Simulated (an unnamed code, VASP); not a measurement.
Eu2BeAs2 in VASP and in the unnamed code

```xyz
5
Lattice="5.4969 0.0000 0.0000 0.0000 5.4969 0.0000 0.0000 0.0000 5.2881" Properties=species:S:1:pos:R:3 pbc="T T T"
Eu    0.0000    0.0000    2.6441
Eu    2.7484    2.7484    0.0000
Be    2.7484    2.7484    2.6441
As    0.0000    2.7484    2.6441
As    2.7484    0.0000    2.6441
```

Alike in both runs: functional PBE; k mesh 4 × 4 × 4; occupations gaussian, width 0.1 eV; collinear spin.

The unnamed code relaxed the structure, and its values are those at the end. VASP's run is a single point on that final structure, the one shown.

```csv
,VASP,unnamed code
version,VASP 6.6.1,unnamed code
potentials or method,"VASP PAW PBE potentials, release 64 (Eu, Be, As)","scalar-relativistic, plane waves, PAW"
plane-wave cutoff (eV),520,420
valence electrons in the cell,46,66
```

```tsv
	VASP	unnamed code	unnamed code less VASP
gap on the k mesh at the Fermi level (eV)	none	none	-
pressure (GPa)	-0.2	-0.1	+0.08
net moment per atom (μB)	2.82	2.83	+0.002
size of the moment on the site where the two differ most (μB)	6.41	6.51	+0.096
```

Site moments also hang on the region over which each program counts them. A gap of «none» marks a metal or a gap that the smearing closes. The functional is the same, so the differences come from potentials, cutoffs and numerics. VASP's potentials hold 46 valence electrons a cell and the unnamed code's 66, so a difference there can come from the potentials and not from the codes.

Spin-orbit coupling is off throughout.

How long it took:

- unnamed code: 250 s of wall time on 1 thread of an Arm Neoverse V2, started by `dft run input.yaml --threads 1 --pin off --max-ram 2560MiB --backend cpu --events-out ev --progress --plain --runs-dir out`.

Each run was timed once on a shared host, so it is rough. The unnamed code's time covers its whole relaxation, of 12 steps. The unnamed code was a development build.
